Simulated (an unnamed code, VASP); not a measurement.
# MgSe: VASP beside the unnamed code

```
Mg Se
1.0
     4.24942    0.00000    0.00000
    -2.12471    3.68011    0.00000
     0.00000    0.00000    6.86186
Mg Se
2 2
Direct
  0.66667 0.33333 0.49831
  0.33333 0.66667 0.99831
  0.66667 0.33333 0.87669
  0.33333 0.66667 0.37669
```

Change from the starting cell: volume scaled by 1.02.

Alike in both runs: task single point; functional PBEsol; k mesh 7 × 7 × 4; occupations fermi-dirac, width 0.01 eV; no spin polarisation.

|  | VASP | unnamed code |
| --- | --- | --- |
| version | VASP 6.6.1 | unnamed code |
| potentials or method | VASP PAW PBE potentials, release 64 (Mg, Se), cutoff 600 eV | all-electron LAPW, scalar-relativistic |

```csv
,VASP,unnamed code,unnamed code less VASP
gap on the k mesh at the Fermi level (eV),2.44,2.44,-0.001
pressure (GPa),-1.1,-1.1,-0.01
rms of the force components (eV/Å),0.006,0.006,+0.0001
```

VASP's potentials were made for PBE, not for PBEsol. Atom by atom the forces differ by 0.000 eV/Å (rms over components). The unnamed code ran all-electron here, and VASP with PAW potentials.

Time and hardware:

|  | VASP | unnamed code |
| --- | --- | --- |
| wall time | not given | 60 s |
| run on | 1 core | 1 thread |
| processor | Intel Xeon Platinum 8488C (Sapphire Rapids) | Arm Neoverse V1 |
| launch command | `mpirun -np 1 vasp_std > vasp.out` | `dft run input.yaml --threads 1 --pin off --max-ram 6144MiB --backend cpu --events-out ev --progress --plain --runs-dir out` |

Each run was timed once on a shared host, so it is rough. A time includes anything else that the run computed. The unnamed code was a development build. These times show the scale of the cost.
